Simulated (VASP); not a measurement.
## SiGe: single point with PBEsol

SiGe:

```
Si Ge
1.0
     3.90047    0.00000    0.00000
    -1.95023    3.37790    0.00000
     0.00000    0.00000    6.44316
Si Ge
2 2
Direct
  0.66667 0.33333 0.87455
  0.33333 0.66667 0.37455
  0.66667 0.33333 0.49269
  0.33333 0.66667 0.99269
```

| Quantity | Value |
| --- | --- |
| Program | VASP 6.6.1 |
| Task | single point |
| Functional | PBEsol |
| Potentials or basis | VASP PAW PBE potentials, release 64 (Si, Ge_d) |
| Cutoff | 500 eV |
| k mesh | 12 × 12 × 6 |
| Occupations | gaussian, width 0.03 eV |
| Spin | no spin polarisation |
| Dipole correction | no |
| Further INCAR settings | ALGO = Normal; EDIFF = 1e-06; NBANDS = 26 |

The pressure is 0.1 GPa, the largest force is 0.564 eV/Å and the band gap on the k mesh is 0.32 eV (least direct gap 0.34 eV).

Forces in eV/Å, atoms in the order of the input:
```
Si   0.000  0.000 -0.564
Si   0.000  0.000 -0.564
Ge   0.000  0.000  0.564
Ge   0.000  0.000  0.564
```

Stress tensor (GPa, compression positive):
```
 0.98  0.00  0.00
 0.00  0.98  0.00
 0.00  0.00 -1.66
```

Levels at points of the mesh, in eV from the valence-band top:
```csv
k point,band 14,band 15,band 16,band 17,band 18,band 19,band 20,band 21,band 22,band 23
"(0.00, 0.00, 0.00)",-1.59,-1.59,-0.10,-0.10,0.00,0.34,1.52,2.13,2.13,2.55
"(0.50, 0.00, 0.00)",-6.47,-4.62,-3.19,-2.85,-1.62,0.32,1.96,3.44,3.56,4.10
"(0.00, 0.00, 0.50)",-4.38,-1.00,-1.00,-1.00,-1.00,1.14,1.14,3.10,3.10,3.10
"(0.50, 0.00, 0.50)",-7.63,-2.56,-2.56,-2.45,-2.45,0.69,0.69,1.72,1.72,5.97
```

Wall time 110 s on 1 thread of Intel(R) Xeon(R) Processor (Emerald Rapids), with other jobs on the host, peak memory 0.27 GiB.

Caveat: semilocal functionals underestimate gaps, and a narrow one can read as zero; the PAW data sets were made with another functional, which shifts forces and pressure a little. A k mesh can miss the band edges.
